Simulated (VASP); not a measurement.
# Si23H4O48 (a cell with a defect) in VASP: notebook, part 2 of 2

VASP 6.6.1. Earlier steps stand in the parts before.

## (3) Single point, PBE+D3(BJ)

INCAR

```
ALGO     = Normal         # electronic algorithm
EDIFF    = 1E-7           # SCF threshold, eV
ENCUT    = 520            # plane-wave cutoff, eV
GGA      = PE             # functional
ISIF     = 2              # what is computed and relaxed
ISMEAR   = 0              # smearing method
IVDW     = 12             # dispersion correction
LASPH    = T              # aspherical terms in the spheres
LCHARG   = T              # write CHGCAR
LELF     = T              # ELF
LREAL    = Auto         
LVHAR    = T            
LWAVE    = F              # write WAVECAR
NBANDS   = 235            # bands
NELM     = 100            # most SCF steps
PREC     = Accurate       # precision mode
SIGMA    = 0.02           # smearing width, eV
```

KPOINTS

```
k-points
0
Gamma
  1 1 1
```

POSCAR

```
Si23H4O48
1.0
    9.8316000000      0.0000000000      0.0000000000
   -4.9158000000      8.5144150000      0.0000000000
    0.0000000000      0.0000000000     10.8182000000
Si O H
23 48 4
Direct
    0.2668430000      0.0009767400      0.1634700000
    0.0028516000      0.2703680000      0.3357050000
    0.2306050000      0.2354080000      0.0001007300
    0.2653480000      0.9977494000      0.6636500000
    0.9932126000      0.2663560000      0.8350300000
    0.2323110000      0.2285110000      0.5017520000
    0.2682820000      0.5027390000      0.1672110000
    0.9997803800      0.7676140000      0.3331480000
    0.2338640000      0.7330290000      0.9966533000
    0.9989205000      0.7666930000      0.8327140000
    0.2344290000      0.7356140000      0.4976220000
    0.7692410000      0.0042952000      0.1672390000
    0.4984520000      0.2670890000      0.3326380000
    0.7266420000      0.2320240000      0.0002954000
    0.7657180000      0.0012322000      0.6669000000
    0.4945750000      0.2657660000      0.8320270000
    0.7327730000      0.2338080000      0.4992370000
    0.7651740000      0.5008340000      0.1672980000
    0.5011880000      0.7703670000      0.3320530000
    0.7350830000      0.7369020000      0.0012113000
    0.7631940000      0.4995590000      0.6663380000
    0.5046480000      0.7692100000      0.8316280000
    0.7327490000      0.7354920000      0.4996880000
    0.0687650000      0.2066210000      0.4462400000
    0.2961240000      0.3658270000      0.1099080000
    0.1402060000      0.4347450000      0.2786630000
    0.2024600000      0.0698960000      0.0553950000
    0.3623780000      0.2944360000      0.3913610000
    0.4306990000      0.1384180000      0.2213530000
    0.0654320000      0.2098730000      0.9457150000
    0.3038820000      0.3517710000      0.6166480000
    0.1356700000      0.4290170000      0.7780800000
    0.1997120000      0.0574320000      0.5499300000
    0.3584550000      0.2958220000      0.8879650000
    0.4284840000      0.1364520000      0.7217280000
    0.0679010000      0.7063220000      0.4438320000
    0.2991160000      0.8684090000      0.1031500000
    0.1368330000      0.9300380000      0.2735220000
    0.2040780000      0.5698520000      0.0580140000
    0.3639780000      0.7993980000      0.3865800000
    0.4342950000      0.6406840000      0.2215190000
    0.0677460000      0.7049810000      0.9423610000
    0.2993620000      0.8643310000      0.6090240000
    0.1350350000      0.9300380000      0.7738950000
    0.2058530000      0.5699500000      0.5554350000
    0.3593880000      0.7870590000      0.8833780000
    0.4574520000      0.6484340000      0.7143040000
    0.5683340000      0.2046660000      0.4411890000
    0.7907210000      0.3628830000      0.1097040000
    0.6344730000      0.4331810000      0.2768560000
    0.7032200000      0.0691220000      0.0573170000
    0.8658290000      0.2991990000      0.3913950000
    0.9337440000      0.1415760000      0.2241200000
    0.5617480000      0.2046160000      0.9436860000
    0.7914020000      0.3622690000      0.6109670000
    0.6303510000      0.4323090000      0.7751710000
    0.7053660000      0.0690910000      0.5554790000
    0.8539980000      0.2927100000      0.8882170000
    0.9307640000      0.1366270000      0.7244910000
    0.5684650000      0.7078670000      0.4422990000
    0.7990200000      0.8685060000      0.1101390000
    0.6394420000      0.9356300000      0.2772850000
    0.7054800000      0.5714430000      0.0574340000
    0.8637870000      0.7971160000      0.3899890000
    0.9305870000      0.6356190000      0.2243800000
    0.5697540000      0.7090080000      0.9453830000
    0.7944690000      0.8645580000      0.6107280000
    0.6368080000      0.9393260000      0.7782680000
    0.7041320000      0.5699330000      0.5561050000
    0.8633810000      0.7966100000      0.8896810000
    0.9285160000      0.6335080000      0.7246220000
    0.4522990000      0.5477660000      0.7253400000
    0.2297450000      0.3561110000      0.6755540000
    0.3027980000      0.5849670000      0.5956360000
    0.1138845500      0.4860762200      0.6979544300
```

Potentials or basis: VASP PAW PBE potentials, release 64 (Si, O, H).

On the command line:

```console
$ cat potpaw_PBE.64/Si/POTCAR potpaw_PBE.64/O/POTCAR potpaw_PBE.64/H/POTCAR > POTCAR
$ mpirun -np 1 vasp_gam > vasp.out
```

OUTCAR:

```text
EDIFF = 1E-7
   ENCUT = 520
   GGA = PE
   ISIF = 2
   ISMEAR = 0
   IVDW = 12
   LASPH = T
   LREAL = Auto
   NELM = 100
   PREC = Accurate
 IVDW          = 12

 ion  position               nearest neighbor table
   1  0.267  0.001  0.163-  29 1.62  37 1.62  38 1.63  27 1.63   3 3.06  13 3.07   9 3.07   8 3.08

   2  0.003  0.270  0.336-  26 1.62  52 1.62  24 1.63  53 1.63  17 3.06   7 3.06   6 3.07  12 3.07

   3  0.231  0.235  0.000-  27 1.62  30 1.62  25 1.63  34 1.63   7 3.06  16 3.06   1 3.06   5 3.07
[... 83 lines left out ...]
  70  0.863  0.797  0.890-  10 1.62  20 1.63
  71  0.929  0.634  0.725-  21 1.62  10 1.63
  72  0.452  0.548  0.725-  47 0.97
  73  0.230  0.356  0.676-  31 0.99
  74  0.303  0.585  0.596-  45 0.99
  75  0.114  0.486  0.698-  32 1.11

  LATTYP: Found a hexagonal cell.
 ALAT       =     9.8316000000
 C/A-ratio  =     1.1003498922

  Lattice vectors:

 A1 = (   9.8316000000,   0.0000000000,   0.0000000000)
 A2 = (  -4.9158000000,   8.5144150000,   0.0000000000)
 A3 = (   0.0000000000,   0.0000000000,  10.8182000000)

Analysis of symmetry for initial positions (statically):
=====================================================================
 Subroutine PRICEL returns:
 Original cell was already a primitive cell.

 Routine SETGRP: Setting up the symmetry group for a
 hexagonal supercell.

 Subroutine GETGRP returns: Found  1 space group operations
 (whereof  1 operations were pure point group operations)
 out of a pool of 24 trial point group operations.

The static configuration has the point symmetry C_1 .

Analysis of symmetry for dynamics (positions and initial velocities):
=====================================================================
 Subroutine PRICEL returns:
 Original cell was already a primitive cell.

 Routine SETGRP: Setting up the symmetry group for a
 hexagonal supercell.

 Subroutine GETGRP returns: Found  1 space group operations
 (whereof  1 operations were pure point group operations)
 out of a pool of 24 trial point group operations.

The dynamic configuration has the point symmetry C_1 .

 Subroutine INISYM returns: Found  1 space group operations
 (whereof  1 operations are pure point group operations),
 and found     1 'primitive' translations

----------------------------------------------------------------------------------------

                                     Primitive cell

  volume of cell :     905.5950

  direct lattice vectors                    reciprocal lattice vectors
     9.831600000  0.000000000  0.000000000     0.101712844  0.058723941  0.000000000
    -4.915800000  8.514415000  0.000000000     0.000000000  0.117447881  0.000000000
     0.000000000  0.000000000 10.818200000     0.000000000  0.000000000  0.092436819

  length of vectors
     9.831600000  9.831599688 10.818200000     0.117447877  0.117447881  0.092436819

  position of ions in fractional coordinates (direct lattice)
     0.266843000  0.000976740  0.163470000
     0.002851600  0.270368000  0.335705000
     0.230605000  0.235408000  0.000100730
     0.265348000  0.997749400  0.663650000
     0.993212600  0.266356000  0.835030000
[... 171 lines left out ...]
 ===========================================

 Found      1 irreducible k-points:

 Following reciprocal coordinates:
            Coordinates               Weight
  0.000000  0.000000  0.000000      1.000000
   k-points           NKPTS =      1   k-points in BZ     NKDIM =      1   number of bands    NBANDS=    235
   number of dos      NEDOS =    301   number of ions     NIONS =     75
   total plane-waves  NPLWV = 512000
   dimension x,y,z NGX =    80 NGY =   80 NGZ =   80
   dimension x,y,z NGXF=   160 NGYF=  160 NGZF=  160
   ions per type =              23  48   4
   NGX,Y,Z   is equivalent  to a cutoff of  13.53, 13.53, 12.29 a.u.
   NGXF,Y,Z  is equivalent  to a cutoff of  27.05, 27.05, 24.59 a.u.
 SYSTEM =  unknown system
   PREC   = accura    normal or accurate (medium, high low for compatibility)
   ISTART =      0    job   : 0-new  1-cont  2-samecut
   ICHARG =      2    charge: 1-file 2-atom 10-const
   ISPIN  =      1    spin polarized calculation?
   LNONCOLLINEAR =      F non collinear calculations
   LSORBIT =      F    spin-orbit coupling
   LASPH  =      T    aspherical Exc in radial PAW
   ENCUT  =  520.0 eV  38.22 Ry    6.18 a.u.  18.28 18.28 20.11*2*pi/ulx,y,z
   NELM   =    100;   NELMIN=  2; NELMDL= -5     # of ELM steps
   EDIFF  = 0.1E-06   stopping-criterion for ELM
   LREAL  =      T    real-space projection
   EDIFFG = 0.1E-05   stopping-criterion for IOM
   NSW    =      0    number of steps for IOM
   IBRION =     -1    ionic relax: 0-MD 1-quasi-New 2-CG
   NFREE  =      0    steps in history (QN), initial steepest desc. (CG)
   ISIF   =      2    stress and relaxation
   ISYM   =      2    0-nonsym 1-usesym 2-fastsym
   POTIM  = 0.5000    time-step for ionic-motion
   TEBEG  =    0.0;   TEEND  =   0.0 temperature during run
   PSTRESS=    0.0 pullay stress
   NELECT =     384.0000    total number of electrons
   NUPDOWN=      -1.0000    fix difference up-down
   EMIN   =  10.00;   EMAX   =-10.00  energy-range for DOS
   EFERMI =   0.00;   METHOD = LEGACY
   ISMEAR =     0;   SIGMA  =   0.02  broadening in eV -4-tet -1-fermi 0-gaus
   EFERMI_NEDOS =   21; number of points for ismear=-14 and -15
   IALGO  =     38    algorithm
   IMIX   =      4    mixing-type and parameters
     AMIX     =   0.40;   BMIX     =  1.00
     AMIX_MAG =   1.60;   BMIX_MAG =  1.00
  volume/ion in A,a.u.               =      12.07        81.48
  Fermi-wavevector in a.u.,A,eV,Ry     =   1.229912  2.324196 20.581296  1.512683
  Thomas-Fermi vector in A             =   2.364781
   LORBIT       =      0    0 simple, 1 ext, 2 COOP (PROOUT), +10 PAW based schemes
   GGA     = PE    functional components
   LHFCALC =     F    Hartree Fock is set to
   AEXX    =    0.0000 exact exchange contribution
   IVDW    =    12    specifies the selected vdW correction
   LEPSILON=     F    determine dielectric tensor
   LRPA    =     F    only Hartree local field effects (RPA)
 non-spin polarized calculation
 Gauss-broadening in eV      SIGMA  =   0.02
  energy-cutoff  :      520.00
  volume of cell :      905.60
 maximum number of plane-waves:     12195
 NGX is ok and might be reduce to    80

 number of electron     384.0000016 magnetization

 Free energy of the ion-electron system (eV)
  ---------------------------------------------------
  ext. energy  EPLUGINS =         0.00000000
  ---------------------------------------------------
  free energy    TOTEN  =      -573.30860014 eV

  energy without entropy =     -573.30860014  energy(sigma->0) =     -573.30860014

 E-fermi :   1.2000     XC(G=0):  -9.2416

 val. band max:        1.0566538757   @ k =   0.0000   0.0000   0.0000
 cond. band min:       6.7808566828   @ k =   0.0000   0.0000   0.0000
 fundamental gap:      5.7242028071
 Fermi energy:         1.1999822976

 k-point     1 :       0.0000    0.0000    0.0000
  band No.  band energies     occupation
      1     -18.3428      2.00000
      2     -17.9057      2.00000
      3     -17.8974      2.00000
      4     -17.8701      2.00000
      5     -17.8593      2.00000
      6     -17.8272      2.00000
[... 196 lines left out ...]
    203       9.7875      0.00000
    204       9.8268      0.00000
 [bands above 204 left out]

------------------------ aborting loop because EDIFF is reached ----------------------------------------

 Edisp (eV)  -10.19737

 E8    (eV) :    -3.4073

  FORCE on cell =-STRESS in cart. coord.  units (eV):
  Direction    XX          YY          ZZ          XY          YZ          ZX
  --------------------------------------------------------------------------------------
  -------------------------------------------------------------------------------------
  Total       1.90539     4.99769     0.23649     0.98990     0.42907    -1.35684
  in kB       3.37102     8.84191     0.41841     1.75133     0.75910    -2.40052
  external pressure =        4.21 kB  Pullay stress =        0.00 kB

 VOLUME and BASIS-vectors are now :
 -----------------------------------------------------------------------------
  energy-cutoff  :      520.00
  volume of cell :      905.60
      direct lattice vectors                 reciprocal lattice vectors
     9.831600000  0.000000000  0.000000000     0.101712844  0.058723941  0.000000000
    -4.915800000  8.514415000  0.000000000     0.000000000  0.117447881  0.000000000
     0.000000000  0.000000000 10.818200000     0.000000000  0.000000000  0.092436819

 POSITION                                       TOTAL-FORCE (eV/Angst)
 -----------------------------------------------------------------------------------
      2.61869      0.00832      1.76845         0.017041      0.006032     -0.028714
     -1.30104      2.30203      3.63172        -0.003076     -0.010852     -0.017383
      1.11000      2.00436      0.00109        -0.061055     -0.005074     -0.042775
     -2.29594      8.49525      7.17950        -0.012122      0.046595      0.043307
      8.45552      2.26787      9.03352         0.048668      0.221325     -0.134968
      1.16067      1.94564      5.42805         0.001306      0.010030     -0.000476
[... 67 lines left out ...]
      0.10141      4.98065      6.44371         0.179852     -0.024220      0.096166
     -1.26979      4.13865      7.55061         1.517290     -1.411891      2.314592
 -----------------------------------------------------------------------------------
    total drift:                               -0.019651      0.002816     -0.013797

  FREE ENERGIE OF THE ION-ELECTRON SYSTEM (eV)
  ---------------------------------------------------
  free  energy   TOTEN  =      -583.5059653564 eV

  energy  without entropy=     -583.5059653564  energy(sigma->0) =     -583.50596536
```

Run time: 15 min. Hardware: 1 thread of AMD EPYC 7R43 (Zen 3), shared host; peak memory 0.87 GiB.

What came out:

* Free energy: -583.5060 eV
* Pressure: 0.4 GPa
* Largest force: 3.130 eV/Å
* Band gap on the k mesh: 5.72 eV
* Dispersion energy per atom: -0.136 eV

Forces in eV/Å, atoms in the order of the input:
```
Si   0.017  0.006 -0.029
Si  -0.003 -0.011 -0.017
Si  -0.061 -0.005 -0.043
Si  -0.012  0.047  0.043
Si   0.049  0.221 -0.135
Si   0.001  0.010  0.000
Si   0.014 -0.013 -0.050
Si  -0.042  0.027 -0.042
Si   0.004 -0.042 -0.028
Si  -0.006  0.018  0.035
Si  -0.137  0.244 -0.110
Si   0.017  0.011 -0.034
Si  -0.010  0.012 -0.009
Si   0.024 -0.002 -0.044
Si   0.046  0.041  0.040
Si  -0.018  0.014  0.026
Si  -0.009 -0.035  0.009
Si   0.013 -0.016 -0.021
Si   0.052  0.018 -0.042
Si  -0.015 -0.012 -0.005
Si  -0.013 -0.016  0.025
Si  -0.054  0.022  0.010
Si   0.000 -0.006  0.024
O   -0.006  0.011 -0.004
O   -0.001  0.008  0.017
O    0.000  0.006  0.024
O    0.022 -0.010  0.017
O   -0.008 -0.006 -0.004
O   -0.002  0.006  0.009
O    0.034 -0.044  0.064
O    0.069 -0.004 -0.081
O   -1.360  1.413 -2.439
O    0.012 -0.018 -0.005
O    0.020 -0.005  0.000
O   -0.007 -0.014 -0.020
O    0.049 -0.020  0.039
O   -0.004  0.000  0.011
O    0.009 -0.013  0.013
O    0.009  0.008  0.025
O   -0.035 -0.056  0.062
O   -0.001  0.018  0.019
O   -0.016  0.014 -0.006
O    0.024 -0.079 -0.034
O    0.018  0.000 -0.021
O   -0.118 -0.180  0.179
O   -0.001  0.009  0.005
O   -0.024  0.045 -0.044
O   -0.002  0.003  0.000
O   -0.013  0.004  0.016
O    0.005  0.005  0.007
O    0.009 -0.016  0.019
O   -0.001  0.005  0.007
O   -0.003  0.012  0.012
O   -0.016 -0.001 -0.001
O    0.006  0.008 -0.013
O    0.013  0.010 -0.014
O   -0.009  0.003 -0.016
O   -0.075 -0.042  0.054
O   -0.031 -0.091 -0.037
O   -0.023  0.005 -0.007
O   -0.001 -0.003  0.004
O   -0.009 -0.013  0.017
O    0.009  0.001  0.007
O    0.003 -0.006  0.005
O    0.005  0.016  0.020
O    0.002  0.001 -0.003
O   -0.001 -0.028 -0.023
O   -0.005 -0.006  0.001
O    0.009  0.002 -0.004
O   -0.001 -0.009 -0.002
O    0.011  0.000 -0.020
H    0.021 -0.099 -0.017
H   -0.139  0.054  0.152
H    0.180 -0.024  0.096
H    1.517 -1.412  2.315
```

Caveat: the k points lie up to 0.74 Å⁻¹ apart.
